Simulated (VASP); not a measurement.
# ZrSe2 in VASP: notebook

ZrSe2 is run at these levels: PBE+D3(BJ); tasks: single point.

Program: VASP 6.6.1. These are calculated values, not measurements. Logs are shortened: lines on timing, memory, paths and dates and some standing lists are left out, and cuts for length are marked.

## (1) The cell of the first run

The cell holds a slab with vacuum, 6 atoms: a = 3.755 Å, b = 3.755 Å, c = 23.875 Å, α = 90.00°, β = 90.00°, γ = 120.00°.

## (2) Single point, PBE+D3(BJ) (layers slid over each other)

The input, INCAR:

```
SYSTEM = ZrSe2
PREC = Accurate
ENCUT = 400
EDIFF = 1E-6
ISMEAR = 0
SIGMA = 0.05
LREAL = .False.
LASPH = .True.
NELM = 120
ALGO = Normal
ISIF = 2
LWAVE = .False.
LCHARG = .False.
LDIPOL = .True.
IDIPOL = 3
DIPOL = 0.5 0.5 0.397
GGA = PE
IVDW = 12
NBANDS = 33
GGA_COMPAT = .False.
NELMDL = -8
```

The input, KPOINTS:

```
regular mesh
0
Gamma
  9 9 1
  0 0 0
```

The input, POSCAR:

```
ZrSe2
1.0
    3.7546299766      0.0000000000      0.0000000000
   -1.8773149883      3.2516049415      0.0000000000
    0.0000000000      0.0000000000     23.8752162752
Se Zr
4 2
Direct
    0.6666666667      0.3333333333      0.1884799680
    0.3333333333      0.6666666667      0.3219911413
    0.5000000000      1.3333333333      0.4710997382
    0.1666666667      1.6666666667      0.6046109115
    0.0000000000      0.0000000000      0.2552355547
   -0.1666666667      1.0000000000      0.5378553249
```

Potentials or basis: VASP PAW PBE potentials, release 64 (Se, Zr_sv).

On the command line:

```sh
> cat potpaw_PBE.64/Se/POTCAR potpaw_PBE.64/Zr_sv/POTCAR > POTCAR
> mpirun -np 1 vasp_std > vasp.out
```

OUTCAR:

```text
SYSTEM = ZrSe2
   PREC = Accurate
   ENCUT = 400
   EDIFF = 1E-6
   ISMEAR = 0
   LREAL = .False.
   LASPH = .True.
   NELM = 120
   ISIF = 2
   GGA = PE
   IVDW = 12
   NELMDL = -8
 IVDW          = 12

 ion  position               nearest neighbor table
   1  0.667  0.333  0.188-   5 2.69   5 2.69   5 2.69
   2  0.333  0.667  0.322-   5 2.69   5 2.69   5 2.69
   3  0.500  0.333  0.471-   6 2.69   6 2.69   6 2.69
   4  0.167  0.667  0.605-   6 2.69   6 2.69   6 2.69
   5  0.000  0.000  0.255-   2 2.69   2 2.69   2 2.69   1 2.69   1 2.69   1 2.69
   6  0.833  0.000  0.538-   4 2.69   4 2.69   4 2.69   3 2.69   3 2.69   3 2.69

  LATTYP: Found a hexagonal cell.
 ALAT       =     3.7546299766
 C/A-ratio  =     6.3588732908

  Lattice vectors:

 A1 = (   3.7546299766,   0.0000000000,   0.0000000000)
 A2 = (  -1.8773149883,   3.2516049415,   0.0000000000)
 A3 = (   0.0000000000,   0.0000000000,  23.8752162752)

Analysis of symmetry for initial positions (statically):
=====================================================================
 Subroutine PRICEL returns:
 Original cell was already a primitive cell.

 Routine SETGRP: Setting up the symmetry group for a
 hexagonal supercell.

 Subroutine GETGRP returns: Found  2 space group operations
 (whereof  1 operations were pure point group operations)
 out of a pool of 24 trial point group operations.

The static configuration has the point symmetry C_1 .
 The point group associated with its full space group is S_2 .

Analysis of symmetry for dynamics (positions and initial velocities):
=====================================================================
 Subroutine PRICEL returns:
 Original cell was already a primitive cell.

 Routine SETGRP: Setting up the symmetry group for a
 hexagonal supercell.

 Subroutine GETGRP returns: Found  2 space group operations
 (whereof  1 operations were pure point group operations)
 out of a pool of 24 trial point group operations.

The dynamic configuration has the point symmetry C_1 .
 The point group associated with its full space group is S_2 .

 Subroutine INISYM returns: Found  2 space group operations
 (whereof  1 operations are pure point group operations),
 and found     1 'primitive' translations

----------------------------------------------------------------------------------------

                                     Primitive cell

  volume of cell :     291.4823

  direct lattice vectors                    reciprocal lattice vectors
     3.754629977  0.000000000  0.000000000     0.266337830  0.153770218  0.000000000
    -1.877314988  3.251604942  0.000000000     0.000000000  0.307540436  0.000000000
     0.000000000  0.000000000 23.875216275     0.000000000  0.000000000  0.041884437

  length of vectors
     3.754629977  3.754629977 23.875216275     0.307540436  0.307540436  0.041884437

  position of ions in fractional coordinates (direct lattice)
     0.666666667  0.333333333  0.188479968
     0.333333333  0.666666667  0.321991141
     0.500000000  0.333333333  0.471099738
     0.166666667  0.666666667  0.604610912
     0.000000000  0.000000000  0.255235555
     0.833333333  0.000000000  0.537855325

  ion indices of the primitive-cell ions
   primitive index   ion index
                 1           1
                 2           2
                 3           3
                 4           4
                 5           5
                 6           6

----------------------------------------------------------------------------------------

 KPOINTS: regular mesh

Automatic generation of k-mesh.
 Grid dimensions read from file:
 generate k-points for:    9    9    1

 Generating k-lattice:

  Cartesian coordinates                     Fractional coordinates (reciprocal lattice)
     0.029593092  0.017085580  0.000000000     0.111111111  0.000000000  0.000000000
     0.000000000  0.034171160  0.000000000     0.000000000  0.111111111  0.000000000
     0.000000000  0.000000000  0.041884437     0.000000000  0.000000000  1.000000000

  Length of vectors
     0.034171160  0.034171160  0.041884437

  Shift w.r.t. Gamma in fractional coordinates (k-lattice)
     0.000000000  0.000000000  0.000000000

 Subroutine IBZKPT returns following result:
 ===========================================

 Found     41 irreducible k-points:

 Following reciprocal coordinates:
            Coordinates               Weight
  0.000000  0.000000  0.000000      1.000000
  0.111111  0.000000  0.000000      2.000000
  0.000000  0.111111  0.000000      2.000000
 -0.111111  0.111111  0.000000      2.000000
  0.222222  0.000000  0.000000      2.000000
  0.000000  0.222222  0.000000      2.000000
[... 16 lines left out ...]
  0.333333  0.111111  0.000000      2.000000
 -0.111111  0.444444  0.000000      2.000000
 [... further k-points ...]
   k-points           NKPTS =     41   k-points in BZ     NKDIM =     41   number of bands    NBANDS=     33
   number of dos      NEDOS =    301   number of ions     NIONS =      6
   total plane-waves  NPLWV =  92160
   dimension x,y,z NGX =    24 NGY =   24 NGZ =  160
   dimension x,y,z NGXF=    48 NGYF=   48 NGZF=  320
   ions per type =               4   2
   NGX,Y,Z   is equivalent  to a cutoff of  10.63, 10.63, 11.14 a.u.
   NGXF,Y,Z  is equivalent  to a cutoff of  21.25, 21.25, 22.28 a.u.
 SYSTEM =  ZrSe2
   PREC   = accura    normal or accurate (medium, high low for compatibility)
   ISTART =      0    job   : 0-new  1-cont  2-samecut
   ICHARG =      2    charge: 1-file 2-atom 10-const
   ISPIN  =      1    spin polarized calculation?
   LNONCOLLINEAR =      F non collinear calculations
   LSORBIT =      F    spin-orbit coupling
   LASPH  =      T    aspherical Exc in radial PAW
   ENCUT  =  400.0 eV  29.40 Ry    5.42 a.u.   6.12  6.12 38.93*2*pi/ulx,y,z
   NELM   =    120;   NELMIN=  2; NELMDL= -8     # of ELM steps
   EDIFF  = 0.1E-05   stopping-criterion for ELM
   LREAL  =      F    real-space projection
   EDIFFG = 0.1E-04   stopping-criterion for IOM
   NSW    =      0    number of steps for IOM
   IBRION =     -1    ionic relax: 0-MD 1-quasi-New 2-CG
   NFREE  =      0    steps in history (QN), initial steepest desc. (CG)
   ISIF   =      2    stress and relaxation
   ISYM   =      2    0-nonsym 1-usesym 2-fastsym
   POTIM  = 0.5000    time-step for ionic-motion
   TEBEG  =    0.0;   TEEND  =   0.0 temperature during run
   PSTRESS=    0.0 pullay stress
   NELECT =      48.0000    total number of electrons
   NUPDOWN=      -1.0000    fix difference up-down
   EMIN   =  10.00;   EMAX   =-10.00  energy-range for DOS
   EFERMI =   0.00;   METHOD = LEGACY
   ISMEAR =     0;   SIGMA  =   0.05  broadening in eV -4-tet -1-fermi 0-gaus
   EFERMI_NEDOS =   21; number of points for ismear=-14 and -15
   IALGO  =     38    algorithm
   IMIX   =      4    mixing-type and parameters
     AMIX     =   0.40;   BMIX     =  1.00
     AMIX_MAG =   1.60;   BMIX_MAG =  1.00
  volume/ion in A,a.u.               =      48.58       327.84
  Fermi-wavevector in a.u.,A,eV,Ry     =   0.897328  1.695704 10.955375  0.805197
  Thomas-Fermi vector in A             =   2.019898
   LORBIT       =      0    0 simple, 1 ext, 2 COOP (PROOUT), +10 PAW based schemes
   GGA     = PE    functional components
   LHFCALC =     F    Hartree Fock is set to
   AEXX    =    0.0000 exact exchange contribution
   IVDW    =    12    specifies the selected vdW correction
   LEPSILON=     F    determine dielectric tensor
   LRPA    =     F    only Hartree local field effects (RPA)
 non-spin polarized calculation
 Gauss-broadening in eV      SIGMA  =   0.05
  energy-cutoff  :      400.00
  volume of cell :      291.48
 maximum number of plane-waves:      5352
   NGX = 13   NGY = 13   NGZ = 77

 dipolmoment           0.000000      0.000000     -0.000011 electrons x Angstroem

 number of electron      48.0000003 magnetization

 dipolmoment           0.000000      0.000000      0.000001 electrons x Angstroem

 Free energy of the ion-electron system (eV)
  ---------------------------------------------------
  ext. energy  EPLUGINS =         0.00000000
  ---------------------------------------------------
  free energy    TOTEN  =       -39.16909485 eV

  energy without entropy =      -39.16909483  energy(sigma->0) =      -39.16909484

 E-fermi :  -0.1674     XC(G=0):  -5.4609

 val. band max:       -0.3278329719   @ k =   0.0000   0.0000   0.0000
 cond. band min:      -0.0010177418   @ k =   0.0000   0.4444   0.0000
 fundamental gap:      0.3268152301
 Fermi energy:        -0.1674463520

 k-point     1 :       0.0000    0.0000    0.0000
  band No.  band energies     occupation
      1     -49.7945      2.00000
      2     -49.7945      2.00000
      3     -27.8427      2.00000
      4     -27.8426      2.00000
      5     -27.7277      2.00000
      6     -27.7276      2.00000
[... 25 lines left out ...]
     32       4.1254      0.00000
     33       4.1386      0.00000

 k-point     2 :       0.1111    0.0000    0.0000
  band No.  band energies     occupation
      1     -49.7929      2.00000
      2     -49.7929      2.00000
      3     -27.8371      2.00000
      4     -27.8371      2.00000
      5     -27.7514      2.00000
      6     -27.7514      2.00000
[... 25 lines left out ...]
     32       3.5587      0.00000
     33       4.0007      0.00000
[... 754 lines left out ...]
     32       3.8368      0.00000
     33       4.5267      0.00000

 k-point    24 :      -0.1111    0.4444    0.0000
  band No.  band energies     occupation
      1     -49.7818      2.00000
      2     -49.7818      2.00000
      3     -27.8992      2.00000
      4     -27.8992      2.00000
      5     -27.7987      2.00000
      6     -27.7986      2.00000
[... 25 lines left out ...]
     32       3.8759      0.00000
     33       4.4905      0.00000

 [... further k-points ...]

------------------------ aborting loop because EDIFF is reached ----------------------------------------

 vacuum level on the upper side and lower side of the slab       (xc-potential included)        -0.111        -0.111

 Edisp (eV)   -1.88079

 E8    (eV) :    -0.8725

  FORCE on cell =-STRESS in cart. coord.  units (eV):
  Direction    XX          YY          ZZ          XY          YZ          ZX
  --------------------------------------------------------------------------------------
  -------------------------------------------------------------------------------------
  Total      -0.17971    -0.17698    -0.66136    -0.01132    -0.02200     0.06764
  in kB      -0.98778    -0.97281    -3.63528    -0.06222    -0.12090     0.37182
  external pressure =       -1.87 kB  Pullay stress =        0.00 kB

 VOLUME and BASIS-vectors are now :
 -----------------------------------------------------------------------------
  energy-cutoff  :      400.00
  volume of cell :      291.48
      direct lattice vectors                 reciprocal lattice vectors
     3.754629977  0.000000000  0.000000000     0.266337830  0.153770218  0.000000000
    -1.877314988  3.251604942  0.000000000     0.000000000  0.307540436  0.000000000
     0.000000000  0.000000000 23.875216275     0.000000000  0.000000000  0.041884437

 POSITION                                       TOTAL-FORCE (eV/Angst)
 -----------------------------------------------------------------------------------
      1.87731      1.08387      4.50000        -0.002725      0.001059     -0.012393
     -0.00000      2.16774      7.68761        -0.009519      0.003388      0.097623
      1.25154      1.08387     11.24761         0.009519     -0.003388     -0.097623
     -0.62577      2.16774     14.43522         0.002725     -0.001059      0.012393
      0.00000      0.00000      6.09380        -0.001149     -0.000072      0.049024
      3.12886      0.00000     12.84141         0.001149      0.000072     -0.049024
 -----------------------------------------------------------------------------------
    total drift:                               -0.000000     -0.000000      0.000022

  FREE ENERGIE OF THE ION-ELECTRON SYSTEM (eV)
  ---------------------------------------------------
  free  energy   TOTEN  =       -41.0498876626 eV

  energy  without entropy=      -41.0498876368  energy(sigma->0) =      -41.04988765

 vacuum level on the upper side and lower side of the slab         5.088         5.088
```

Run time: 12 min. Hardware: 1 thread of Oxide Virtual Turin-like, shared host; peak memory 0.39 GiB.

What came out:

- Free energy: -41.0499 eV
- Largest force: 0.098 eV/Å
- Band gap on the k mesh: 0.33 eV (least direct gap 1.07 eV)
- Dispersion energy per atom: -0.313 eV

Forces on the atoms (eV/Å):
```
Se  -0.003  0.001 -0.012
Se  -0.010  0.003  0.098
Se   0.010 -0.003 -0.098
Se   0.003 -0.001  0.012
Zr  -0.001  0.000  0.049
Zr   0.001  0.000 -0.049
```

Levels at points of the mesh, in eV from the valence-band top:
```tsv
k point	band 21	band 22	band 23	band 24	band 25	band 26	band 27	band 28
(0.00, 0.00, 0.00)	-0.05	-0.03	-0.02	0.00	1.07	1.08	1.08	1.08
```

Caveat: the cell differs from its parent crystal (layers slid over each other); semilocal functionals underestimate gaps, and a narrow one can read as zero.

## (3) Single point, PBE+D3(BJ) (layers slid over each other)

The input, INCAR:

```
PREC = Accurate ; ENCUT = 400
EDIFF = 1E-6 ; ISMEAR = 0
SIGMA = 0.05 ; LREAL = False
LASPH = True ; NELM = 120
ALGO = Normal ; ISIF = 2
LWAVE = False ; LCHARG = False
LDIPOL = True ; IDIPOL = 3
DIPOL = 0.5 0.5 0.397 ; GGA = PE
IVDW = 12 ; NBANDS = 33
GGA_COMPAT = False ; NELMDL = -8
```

The input, KPOINTS:

```
Automatic mesh
0
Gamma
  9 9 1
```

The input, POSCAR:

```
ZrSe2
1.0
    3.7546299766      0.0000000000      0.0000000000
   -1.8773149883      3.2516049415      0.0000000000
    0.0000000000      0.0000000000     23.8752162752
Se Zr
4 2
Direct
    0.6666666667      0.3333333333      0.1884799680
    0.3333333333      0.6666666667      0.3219911413
    0.8333333333      1.0000000000      0.4710997382
    0.5000000000      1.3333333333      0.6046109115
    0.0000000000      0.0000000000      0.2552355547
    0.1666666667      0.6666666667      0.5378553249
```

Potentials or basis: VASP PAW PBE potentials, release 64 (Se, Zr_sv).

On the command line:

```sh
> cat potpaw_PBE.64/Se/POTCAR potpaw_PBE.64/Zr_sv/POTCAR > POTCAR
> mpirun -np 1 vasp_std > vasp.out
```

OUTCAR:

```text
PREC = Accurate
   ENCUT = 400
   EDIFF = 1E-6
   ISMEAR = 0
   LREAL = False
   LASPH = True
   NELM = 120
   ISIF = 2
   GGA = PE
   IVDW = 12
   NELMDL = -8
 IVDW          = 12

 ion  position               nearest neighbor table
   1  0.667  0.333  0.188-   5 2.69   5 2.69   5 2.69
   2  0.333  0.667  0.322-   5 2.69   5 2.69   5 2.69
   3  0.833  0.000  0.471-   6 2.69   6 2.69   6 2.69
   4  0.500  0.333  0.605-   6 2.69   6 2.69   6 2.69
   5  0.000  0.000  0.255-   2 2.69   2 2.69   2 2.69   1 2.69   1 2.69   1 2.69
   6  0.167  0.667  0.538-   4 2.69   4 2.69   4 2.69   3 2.69   3 2.69   3 2.69

  LATTYP: Found a hexagonal cell.
 ALAT       =     3.7546299766
 C/A-ratio  =     6.3588732908
[... 1080 lines left out ...]
  Total      -0.16856    -0.16340    -0.58727     0.01148     0.03085     0.02176
  in kB      -0.92649    -0.89817    -3.22800     0.06309     0.16956     0.11960
  external pressure =       -1.68 kB  Pullay stress =        0.00 kB

 VOLUME and BASIS-vectors are now :
 -----------------------------------------------------------------------------
  energy-cutoff  :      400.00
  volume of cell :      291.48
      direct lattice vectors                 reciprocal lattice vectors
     3.754629977  0.000000000  0.000000000     0.266337830  0.153770218  0.000000000
    -1.877314988  3.251604942  0.000000000     0.000000000  0.307540436  0.000000000
     0.000000000  0.000000000 23.875216275     0.000000000  0.000000000  0.041884437

 POSITION                                       TOTAL-FORCE (eV/Angst)
 -----------------------------------------------------------------------------------
      1.87731      1.08387      4.50000        -0.001302     -0.001326     -0.010809
     -0.00000      2.16774      7.68761        -0.004209     -0.004691      0.084479
      3.12886      0.00000     11.24761         0.004209      0.004691     -0.084479
      1.25154      1.08387     14.43522         0.001302      0.001326      0.010809
      0.00000      0.00000      6.09380         0.000959     -0.000168      0.042492
     -0.62577      2.16774     12.84141        -0.000959      0.000168     -0.042492
 -----------------------------------------------------------------------------------
    total drift:                                0.000000      0.000000      0.000022

  FREE ENERGIE OF THE ION-ELECTRON SYSTEM (eV)
  ---------------------------------------------------
  free  energy   TOTEN  =       -41.0437081063 eV

  energy  without entropy=      -41.0437079778  energy(sigma->0) =      -41.04370804

 vacuum level on the upper side and lower side of the slab         5.088         5.088
```

OSZICAR:

```text
N       E                     dE             d eps       ncg     rms          rms(c)
DAV:   1     0.343139590912E+03    0.34314E+03   -0.19028E+04  3146   0.992E+02
DAV:   2    -0.634263048049E+01   -0.34948E+03   -0.33869E+03  3511   0.269E+02
DAV:   3    -0.399604188455E+02   -0.33618E+02   -0.33193E+02  4138   0.704E+01
[... 17 lines left out ...]
DAV:  21    -0.391630272665E+02   -0.38489E-04   -0.17502E-06  2468   0.315E-03    0.238E-03
DAV:  22    -0.391630499336E+02   -0.22667E-04   -0.13898E-06  2548   0.255E-03    0.896E-04
DAV:  23    -0.391630616440E+02   -0.11710E-04   -0.99398E-07  2372   0.188E-03    0.281E-04
DAV:  24    -0.391630627984E+02   -0.11544E-05   -0.87369E-08  2172   0.765E-04    0.260E-04
DAV:  25    -0.391630632940E+02   -0.49564E-06   -0.51476E-08  1884   0.462E-04
   1 F= -.41043708E+02 E0= -.41043708E+02  d E =-.128471E-06
```

stdout:

```text
POSCAR found type information on POSCAR SeZr
 POSCAR found :  2 types and       6 ions
 scaLAPACK will be used
 LDA part: xc-table for (Slater+PW92), standard interpolation
 POSCAR, INCAR and KPOINTS ok, starting setup
 FFT: planning ... GRIDC
 FFT: planning ... GRID_SOFT
 FFT: planning ... GRID
 WAVECAR not read
 entering main loop
```

Wall time 12 min (1 thread of Oxide Virtual Turin-like, shared host); peak memory 0.41 GiB.

Results:

| Property | Result |
| --- | --- |
| Free energy | -41.0437 eV |
| Largest force | 0.085 eV/Å |
| Band gap on the k mesh | 0.30 eV (least direct gap 1.07 eV) |
| Dispersion energy per atom | -0.313 eV |

Forces on the atoms (eV/Å):
```
Se  -0.001 -0.001 -0.011
Se  -0.004 -0.005  0.084
Se   0.004  0.005 -0.084
Se   0.001  0.001  0.011
Zr   0.001  0.000  0.042
Zr  -0.001  0.000 -0.042
```

Caveat: the cell differs from its parent crystal (layers slid over each other); semilocal functionals underestimate gaps, and a narrow one can read as zero.
